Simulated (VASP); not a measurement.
Runs of VASP 6.6.1 on GaGe3. The structure is that of space group Pm-3m (No. 221), or close to it. The cells are those of the table. 

```csv
level,potentials or basis,spin,cell,k mesh,cutoff (eV),smearing,grid for exact exchange (PRECFOCK),share of exact exchange,screening parameter,gap on the mesh (eV),pressure (GPa),moment (μB)
PBEsol,"VASP PAW PBE potentials, release 64 (Ge_d, Ga_d)",off,"a = 4.450, b = 4.450, c = 4.278 Å, 4 atoms",5 × 5 × 5,500,fermi-dirac 0.05 eV,-,-,-,none,(b),-
PBEsol,"VASP PAW PBE potentials, release 64 (Ge_d, Ga_d)",off,"a = 4.278 Å, 4 atoms",4 × 4 × 4,500,fermi-dirac 0.03 eV,-,-,-,none,(a),-
PBEsol,"VASP PAW PBE potentials, release 64 (Ge_d, Ga_d)",off,"a = 4.364, b = 4.364, c = 4.278 Å, 4 atoms",5 × 5 × 5,500,fermi-dirac 0.05 eV,-,-,-,none,-5.6,-
PBEsol,"VASP PAW PBE potentials, release 64 (Ge_d, Ga_d)",off,"a = 4.107, b = 4.107, c = 4.278 Å, 4 atoms",6 × 6 × 5,500,fermi-dirac 0.05 eV,-,-,-,none,1.6,-
PBE,"VASP PAW PBE potentials, release 64 (Ge_d, Ga_d)","non-collinear, zero start, SOC","a = 4.278 Å, 4 atoms",6 × 6 × 6,520,fermi-dirac 0.05 eV,-,-,-,-,0.0,0.00
LDA,"VASP PAW LDA potentials, release 64 (Ge_d, Ga_d)","non-collinear, zero start, SOC","a = 4.278 Å, 4 atoms",5 × 5 × 5,520,methfessel-paxton 0.05 eV,-,-,-,-,-5.7,0.00
PBE0,"VASP PAW PBE potentials, release 64 (Ge_d, Ga_d)",off,"a = 4.217 Å, 4 atoms",4 × 4 × 4,520,fermi-dirac 0.05 eV,Normal,0.25,-,none,0.0,-
HSE06,"VASP PAW PBE potentials, release 64 (Ge_d, Ga_d)",off,"a = 4.278 Å, 4 atoms",4 × 4 × 4,520,fermi-dirac 0.05 eV,Normal,0.25,0.2079 1/Å,none,-2.5,-
```

Alike in all rows: task single point.

Task: Estimate the missing entries.

Result: (a) -3.9; (b) -6.8.

Caveats: some runs use coarse meshes; the PAW data sets were made with another functional, which shifts forces and pressure a little (at least some runs); an odd number of electrons without spin polarisation forces a metal (at least some runs); a magnetic or distorted state may lie lower (at least some runs); the cell stands under tension (at least some runs).

A k mesh can miss the band edges, and rows without SOC leave out spin-orbit coupling on Ga, Ge.

A gap of «none» marks levels without a gap at the run's occupations.

Wall-clock times with 4 atoms in the input: PBEsol single point (4 runs), 22 to 46 s each on one MPI rank; LDA single point with spin-orbit coupling, 79 s on one MPI rank; PBE single point with spin-orbit coupling, 2.8 min on one MPI rank; PBE0 single point, 21 min on 4 MPI ranks; HSE06 single point, 21 min on 4 MPI ranks. They ran on various Intel Xeon processors. Launch command of the longest: `mpirun -np 4 vasp_std > vasp.out`. The times give a sense of scale, and aren't a controlled comparison. The hosts were shared, so the times are rough.
